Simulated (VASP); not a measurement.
# Sr3AlN3 (P6_3/m) in VASP: settings compared

Aim: see how the results for Sr3AlN3 move with the level of theory and the settings. Levels: PBE, r2SCAN. Tasks: electric field gradients.

Program: VASP 6.6.1. These are calculated values, not measurements. Logs are shortened: lines on timing, memory, paths and dates and some standing lists are left out, and cuts for length are marked.

### Step 1. The cell of the first run

Symmetry: P6_3/m, No. 176, hexagonal system. Conventional cell: a = 7.661 Å, b = 7.661 Å, c = 5.396 Å, α = 90.00°, β = 90.00°, γ = 120.00°. Within 3.5 Å of Sr (site symmetry m) lie 5 N at 2.55 to 2.83 Å and 3 Al at 3.01 to 3.48 Å. Al (site symmetry -6) has 3 N at 1.86 Å within 2.5 Å. Within 2.6 Å of N (site symmetry m) lie 1 Al at 1.86 Å and 1 Sr at 2.55 Å.

### Step 2. Electric field gradients, PBE

INCAR reads:

```
  PREC = Accurate
  ENCUT = 520
  EDIFF = 1E-8
  ISMEAR = -1
  SIGMA = 0.02
  LREAL = F
  LASPH = T
  NELM = 100
  ALGO = Normal
  ISIF = 2
  LWAVE = F
  LCHARG = F
  GGA = PE
  LEFG = T
  NBANDS = 61
```

KPOINTS reads:

```
Automatic mesh
0
Gamma
  4 4 5
```

POSCAR reads:

```
Sr3AlN3
1.0
    7.6614142586      0.0000000000      0.0000000000
   -3.8307071293      6.6349793769      0.0000000000
    0.0000000000      0.0000000000      5.3958570000
Sr Al N
6 2 6
Direct
    0.9278240100      0.6406490100      0.2500000000
    0.7128250000      0.0721759900      0.2500000000
    0.3593509900      0.2871750000      0.2500000000
    0.0721759900      0.3593509900      0.7500000000
    0.2871750000      0.9278240100      0.7500000000
    0.6406490100      0.7128250000      0.7500000000
    0.6666666667      0.3333333333      0.7500000000
    0.3333333333      0.6666666667      0.2500000000
    0.8939330100      0.5895040100      0.7500000000
    0.6955710000      0.1060669900      0.7500000000
    0.4104959900      0.3044290000      0.7500000000
    0.1060669900      0.4104959900      0.2500000000
    0.3044290000      0.8939330100      0.2500000000
    0.5895040100      0.6955710000      0.2500000000
```

Potentials or basis: VASP PAW PBE potentials, release 64 (Sr_sv, Al, N).

Launch:

```bash
$ cat potpaw_PBE.64/Sr_sv/POTCAR potpaw_PBE.64/Al/POTCAR potpaw_PBE.64/N/POTCAR > POTCAR
$ mpirun -np 1 vasp_std > vasp.out
```

OUTCAR:

```text
PREC = Accurate
   ENCUT = 520
   EDIFF = 1E-8
   ISMEAR = -1
   LREAL = F
   LASPH = T
   NELM = 100
   ISIF = 2
   GGA = PE

 ion  position               nearest neighbor table
   1  0.928  0.641  0.250-  13 2.55  12 2.72   9 2.72   9 2.72  14 2.83   8 3.01   7 3.48   7 3.48
                             6 3.69   6 3.69   5 3.69   5 3.69   3 3.81   2 3.81   4 3.94   4 3.94
   2  0.713  0.072  0.250-  14 2.55  13 2.72  10 2.72  10 2.72  12 2.83   8 3.01   7 3.48   7 3.48
                             4 3.69   4 3.69   6 3.69   6 3.69   3 3.81   1 3.81   5 3.94   5 3.94
   3  0.359  0.287  0.250-  12 2.55  14 2.72  11 2.72  11 2.72  13 2.83   8 3.01   7 3.48   7 3.48
                             4 3.69   4 3.69   5 3.69   5 3.69   2 3.81   1 3.81   6 3.94   6 3.94
   4  0.072  0.359  0.750-  10 2.55   9 2.72  12 2.72  12 2.72  11 2.83   7 3.01   8 3.48   8 3.48
                             3 3.69   3 3.69   2 3.69   2 3.69   6 3.81   5 3.81   1 3.94   1 3.94
   5  0.287  0.928  0.750-  11 2.55  10 2.72  13 2.72  13 2.72   9 2.83   7 3.01   8 3.48   8 3.48
                             1 3.69   1 3.69   3 3.69   3 3.69   6 3.81   4 3.81   2 3.94   2 3.94
   6  0.641  0.713  0.750-   9 2.55  11 2.72  14 2.72  14 2.72  10 2.83   7 3.01   8 3.48   8 3.48
                             1 3.69   1 3.69   2 3.69   2 3.69   5 3.81   4 3.81   3 3.94   3 3.94
   7  0.667  0.333  0.750-  10 1.86   9 1.86  11 1.86   4 3.01   5 3.01   6 3.01   2 3.48   2 3.48
                             1 3.48   1 3.48   3 3.48   3 3.48
   8  0.333  0.667  0.250-  13 1.86  12 1.86  14 1.86   1 3.01   2 3.01   3 3.01   5 3.48   5 3.48
                             4 3.48   4 3.48   6 3.48   6 3.48
   9  0.894  0.590  0.750-   7 1.86   6 2.55   4 2.72   1 2.72   1 2.72   5 2.83
  10  0.696  0.106  0.750-   7 1.86   4 2.55   5 2.72   2 2.72   2 2.72   6 2.83
  11  0.410  0.304  0.750-   7 1.86   5 2.55   6 2.72   3 2.72   3 2.72   4 2.83
  12  0.106  0.410  0.250-   8 1.86   3 2.55   1 2.72   4 2.72   4 2.72   2 2.83
  13  0.304  0.894  0.250-   8 1.86   1 2.55   2 2.72   5 2.72   5 2.72   3 2.83
  14  0.590  0.696  0.250-   8 1.86   2 2.55   3 2.72   6 2.72   6 2.72   1 2.83

  LATTYP: Found a hexagonal cell.
 ALAT       =     7.6614142586
 C/A-ratio  =     0.7042899415

  Lattice vectors:

 A1 = (   7.6614142586,   0.0000000000,   0.0000000000)
 A2 = (  -3.8307071293,   6.6349793769,   0.0000000000)
 A3 = (   0.0000000000,   0.0000000000,   5.3958570000)

Analysis of symmetry for initial positions (statically):
=====================================================================
 Subroutine PRICEL returns:
 Original cell was already a primitive cell.

 Routine SETGRP: Setting up the symmetry group for a
 hexagonal supercell.

 Subroutine GETGRP returns: Found 12 space group operations
 (whereof  6 operations were pure point group operations)
 out of a pool of 24 trial point group operations.

The static configuration has the point symmetry S_6 .
 The point group associated with its full space group is C_6h.

Analysis of symmetry for dynamics (positions and initial velocities):
=====================================================================
 Subroutine PRICEL returns:
 Original cell was already a primitive cell.

 Routine SETGRP: Setting up the symmetry group for a
 hexagonal supercell.

 Subroutine GETGRP returns: Found 12 space group operations
 (whereof  6 operations were pure point group operations)
 out of a pool of 24 trial point group operations.

The dynamic configuration has the point symmetry S_6 .
 The point group associated with its full space group is C_6h.

 Subroutine INISYM returns: Found 12 space group operations
 (whereof  6 operations are pure point group operations),
 and found     1 'primitive' translations

----------------------------------------------------------------------------------------

                                     Primitive cell

  volume of cell :     274.2894

  direct lattice vectors                    reciprocal lattice vectors
     7.661414259  0.000000000  0.000000000     0.130524204  0.075358184  0.000000000
    -3.830707129  6.634979377  0.000000000     0.000000000  0.150716369  0.000000000
     0.000000000  0.000000000  5.395857000     0.000000000  0.000000000  0.185327372

  length of vectors
     7.661414259  7.661414259  5.395857000     0.150716369  0.150716369  0.185327372

  position of ions in fractional coordinates (direct lattice)
[... 134 lines left out ...]
  free energy    TOTEN  =       -78.50707582 eV

  energy without entropy =      -78.50707573  energy(sigma->0) =      -78.50707577

 E-fermi :   2.8510     XC(G=0):  -9.3517

 val. band max:        2.5926947999   @ k =   0.0000   0.0000   0.0000
 cond. band min:       3.0893673586   @ k =   0.0000   0.0000   0.0000
 fundamental gap:      0.4966725586
 Fermi energy:         2.8509855618

 k-point     1 :       0.0000    0.0000    0.0000
  band No.  band energies     occupation
      1     -31.0898      2.00000
      2     -31.0341      2.00000
      3     -31.0341      2.00000
      4     -31.0165      2.00000
      5     -31.0165      2.00000
      6     -31.0052      2.00000
[... 745 lines left out ...]
     59       8.0170      0.00000
     60       8.2466      0.00000
 [bands above 60 left out]

------------------------ aborting loop because EDIFF is reached ----------------------------------------

  FORCE on cell =-STRESS in cart. coord.  units (eV):
  Direction    XX          YY          ZZ          XY          YZ          ZX
  --------------------------------------------------------------------------------------
  -------------------------------------------------------------------------------------
  Total       -0.0223990     -0.0223990     -0.0154183      0.0000001     -0.0000000      0.0000000
  in kB       -0.1308368     -0.1308368     -0.0900610      0.0000007     -0.0000000      0.0000000
  external PRESSURE =      -0.1172449 kB  Pullay stress =       0.0000000 kB

 VOLUME and BASIS-vectors are now :
 -----------------------------------------------------------------------------
  energy-cutoff  :      520.00
  volume of cell :      274.29
      direct lattice vectors                 reciprocal lattice vectors
     7.661414259  0.000000000  0.000000000     0.130524204  0.075358184  0.000000000
    -3.830707129  6.634979377  0.000000000     0.000000000  0.150716369  0.000000000
     0.000000000  0.000000000  5.395857000     0.000000000  0.000000000  0.185327372

 POSITION                                       TOTAL-FORCE (eV/Angst)
 -----------------------------------------------------------------------------------
      4.65431      4.25069      1.34896        -0.001542      0.001657     -0.000000
      5.18476      0.47889      1.34896         0.002206      0.000507      0.000000
      1.65305      1.90540      1.34896        -0.000664     -0.002164      0.000000
     -0.82360      2.38429      4.04689         0.001542     -0.001657      0.000000
     -1.35406      6.15609      4.04689        -0.002206     -0.000507     -0.000000
      2.17765      4.72958      4.04689         0.000664      0.002164      0.000000
      3.83071      2.21166      4.04689         0.000000      0.000000      0.000000
     -0.00000      4.42332      1.34896         0.000000      0.000000     -0.000000
      4.59057      3.91135      4.04689         0.000949     -0.000358      0.000000
      4.92275      0.70375      4.04689        -0.000785     -0.000642      0.000000
      1.97880      2.01988      4.04689        -0.000164      0.001001      0.000000
     -0.75987      2.72363      1.34896        -0.000949      0.000358      0.000000
     -1.09204      5.93123      1.34896         0.000785      0.000642     -0.000000
      1.85191      4.61510      1.34896         0.000164     -0.001001      0.000000
 -----------------------------------------------------------------------------------
    total drift:                                0.000001     -0.000000     -0.000000

  FREE ENERGIE OF THE ION-ELECTRON SYSTEM (eV)
  ---------------------------------------------------
  free  energy   TOTEN  =       -78.5070758214 eV

  energy  without entropy=      -78.5070757265  energy(sigma->0) =      -78.50707577

 Electric field gradients (V/A^2)
---------------------------------------------------------------------
 ion       V_xx      V_yy      V_zz      V_xy      V_xz      V_yz
---------------------------------------------------------------------
   1     -56.654   109.834   -53.179    -0.210    -0.000    -0.000
   2      68.394   -15.214   -53.179   -71.986     0.000     0.000
   3      68.030   -14.850   -53.179    72.196     0.000     0.000
   4     -56.654   109.834   -53.179    -0.210     0.000     0.000
   5      68.394   -15.214   -53.179   -71.986    -0.000    -0.000
   6      68.030   -14.850   -53.179    72.196    -0.000    -0.000
   7     -31.991   -31.991    63.982    -0.000    -0.000    -0.000
   8     -31.991   -31.991    63.982    -0.000     0.000     0.000
   9     -16.990     9.992     6.999     8.780    -0.000    -0.000
  10      -4.358    -2.641     6.999   -16.074     0.000     0.000
  11      10.850   -17.849     6.999     7.293    -0.000    -0.000
  12     -16.990     9.992     6.999     8.780     0.000     0.000
  13      -4.358    -2.641     6.999   -16.074    -0.000    -0.000
  14      10.850   -17.849     6.999     7.293     0.000     0.000
---------------------------------------------------------------------

 Electric field gradients after diagonalization (V/A^2)
 (convention: |V_zz| > |V_xx| > |V_yy|)
----------------------------------------------------------------------
 ion       V_xx      V_yy      V_zz     asymmetry (V_yy - V_xx)/ V_zz
----------------------------------------------------------------------
   1     -56.654   -53.179   109.834       0.032
   2     -56.655   -53.179   109.834       0.032
   3     -56.654   -53.179   109.834       0.032
   4     -56.654   -53.179   109.834       0.032
   5     -56.655   -53.179   109.834       0.032
   6     -56.654   -53.179   109.834       0.032
   7     -31.991   -31.991    63.982       0.000
   8     -31.991   -31.991    63.982       0.000
   9      12.597     6.999   -19.596       0.286
  10      12.597     6.999   -19.596       0.286
  11      12.597     6.999   -19.596       0.286
  12      12.597     6.999   -19.596       0.286
  13      12.597     6.999   -19.596       0.286
  14      12.597     6.999   -19.596       0.286
----------------------------------------------------------------------

           NMR quadrupolar parameters

 Cq : quadrupolar parameter    Cq=e*Q*V_zz/h
 eta: asymmetry parameters     (V_yy - V_xx)/ V_zz
 Q  : nuclear electric quadrupole moment in mb (millibarn)
----------------------------------------------------------------------
 ion       Cq(MHz)       eta       Q (mb)
----------------------------------------------------------------------
   1       0.266       0.032       1.000
   2       0.266       0.032       1.000
   3       0.266       0.032       1.000
   4       0.266       0.032       1.000
   5       0.266       0.032       1.000
   6       0.266       0.032       1.000
   7       0.155       0.000       1.000
   8       0.155       0.000       1.000
   9      -0.047       0.286       1.000
  10      -0.047       0.286       1.000
  11      -0.047       0.286       1.000
  12      -0.047       0.286       1.000
  13      -0.047       0.286       1.000
  14      -0.047       0.286       1.000
----------------------------------------------------------------------
```

Run time: 7.3 min. Hardware: 1 thread of AMD EPYC 7R43 (Zen 3), shared host; peak memory 0.42 GiB.

Results:

```yaml
Free_energy: -78.5071 eV
Pressure: 0.0 GPa
Band_gap_on_the_k_mesh: 0.50 eV
Largest_electric_field_gradient_by_atom: Sr +109.8; Al +64.0; N -19.6 V/Å²
```

Forces in eV/Å, atoms in the order of the input:
```
Sr  -0.002  0.002  0.000
Sr   0.002  0.001  0.000
Sr  -0.001 -0.002  0.000
Sr   0.002 -0.002  0.000
Sr  -0.002 -0.001  0.000
Sr   0.001  0.002  0.000
Al   0.000  0.000  0.000
Al   0.000  0.000  0.000
N    0.001  0.000  0.000
N   -0.001 -0.001  0.000
N    0.000  0.001  0.000
N   -0.001  0.000  0.000
N    0.001  0.001  0.000
N    0.000 -0.001  0.000
```

Levels at points of the mesh, in eV from the valence-band top:
| k point | band 45 | band 46 | band 47 | band 48 | band 49 | band 50 | band 51 | band 52 |
| --- | --- | --- | --- | --- | --- | --- | --- | --- |
| (0.00, 0.00, 0.00) | -0.27 | -0.09 | -0.09 | 0.00 | 0.50 | 2.27 | 2.28 | 2.66 |
| (0.50, 0.00, 0.00) | -0.26 | -0.19 | -0.07 | -0.06 | 1.82 | 1.84 | 2.14 | 2.80 |

Electric field gradients, principal values (V/Å²):
```
atom    least   middle  greatest (by size)
1 Sr  -53.179  -56.654             109.834
2 Sr  -53.179  -56.655             109.834
3 Sr  -53.179  -56.654             109.834
4 Sr  -53.179  -56.654             109.834
5 Sr  -53.179  -56.655             109.834
6 Sr  -53.179  -56.654             109.834
7 Al  -31.991  -31.991              63.982
8 Al  -31.991  -31.991              63.982
 9 N    6.999   12.597             -19.596
10 N    6.999   12.597             -19.596
11 N    6.999   12.597             -19.596
12 N    6.999   12.597             -19.596
13 N    6.999   12.597             -19.596
14 N    6.999   12.597             -19.596
```

Caveat: semilocal functionals underestimate gaps, and a narrow one can read as zero; without QUAD_EFG the Cq values of the log hold for a quadrupole moment of 1 mb, not for the nuclei. A k mesh can miss the band edges.

[end of part 1 of 2]
